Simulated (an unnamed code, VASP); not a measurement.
Two plane-wave programs on ZnSiP2

Contents of INCAR:

```
  ALGO = Normal
  EDIFF = 1E-7
  EDIFFG = -0.005
  ENCUT = 500
  GGA = PE
  GGA_COMPAT = F
  IBRION = 2
  ISIF = 3
  ISMEAR = 0
  IVDW = 12
  LASPH = T
  LCHARG = F
  LREAL = F
  LWAVE = F
  NELM = 120
  NELMIN = 4
  NSW = 70
  PREC = Accurate
  SIGMA = 0.02
```

File KPOINTS:

```
k-points
0
Gamma
  8 8 8
```

The input POSCAR:

```
ZnSiP2
1.0
   -2.7089149145      2.7089149145      5.2688227675
    2.7089149145     -2.7089149145      5.2688227675
    2.7089149145      2.7089149145     -5.2688227675
Zn Si P
2 2 4
Direct
    0.0000000000      0.0000000000      0.0000000000
    0.7500000000      0.2500000000      0.5000000000
    0.5000000000      0.5000000000      0.0000000000
    0.2500000000      0.7500000000      0.5000000000
    0.3750000000      0.3922484430      0.5172484430
    0.8750000000      0.8577515570      0.4827515570
    0.6077515570      0.1250000000      0.9827515570
    0.1422484430      0.6250000000      0.0172484430
```

Input for the unnamed code:

```yaml
crystal:
  lattice:
    - [-2.7089149145, 2.7089149145, 5.2688227675]
    - [2.7089149145, -2.7089149145, 5.2688227675]
    - [2.7089149145, 2.7089149145, -5.2688227675]
  atoms:
    - { symbol: Zn, position: [0.0, 0.0, 0.0] }
    - { symbol: Zn, position: [0.75, 0.25, 0.5] }
    - { symbol: Si, position: [0.5, 0.5, 0.0] }
    - { symbol: Si, position: [0.25, 0.75, 0.5] }
    - { symbol: P, position: [0.375, 0.392248443, 0.517248443] }
    - { symbol: P, position: [0.875, 0.857751557, 0.482751557] }
    - { symbol: P, position: [0.607751557, 0.125, 0.982751557] }
    - { symbol: P, position: [0.142248443, 0.625, 0.017248443] }
basis:
  ecutwfc: 420
kpoints:
  mp_grid: { grid: [8, 8, 8] }
hamiltonian:
  xc: pbe
  dispersion: d3bj
scf:
  occupations: { method: gaussian, width: 0.02 }
output:
  forces: true
  stress: true
  eigenvalues: true
relax:
  adjacent_minimum: "off"
  f_tol: 0.005
  max_steps: 50
  cell: { stress_tol: 0.05 }
```

Alike in both runs: task relaxation of cell and atoms; functional PBE; dispersion D3(BJ); k mesh 8 × 8 × 8; occupations gaussian, width 0.02 eV; no spin polarisation.

|  | VASP | unnamed code |
| --- | --- | --- |
| version | VASP 6.6.1 | unnamed code |
| potentials or method | VASP PAW PBE potentials, release 64 (Zn, Si, P) | scalar-relativistic, plane waves, PAW |
| plane-wave cutoff (eV) | 500 | 420 |
| valence electrons in the cell | 52 | 52 |

The unnamed code gave:

| Quantity | Value |
| --- | --- |
| gap on the k mesh at the Fermi level, each at its own relaxed structure (eV) | 1.27 |
| relaxed volume (Å³/atom) | 18.66 |
| relaxed length of the cell vector where the two differ most in proportion (Å) | 6.439 |

Problem. Which values does VASP return?

Solution. gap on the k mesh at the Fermi level, each at its own relaxed structure (eV): 1.28; relaxed volume (Å³/atom): 18.66; relaxed length of the cell vector where the two differ most in proportion (Å): 6.437.

Cost of the runs:

- unnamed code: 103 s of wall time on 2 threads of an Arm Neoverse V1, started by `dft run input.yaml --threads 2 --pin off --max-ram 5120MiB --backend cpu --events-out ev --progress --plain --runs-dir out`.

Each run was timed once on a shared host, so it is rough. The unnamed code's time covers its whole relaxation, of 6 steps. The unnamed code was a development build.
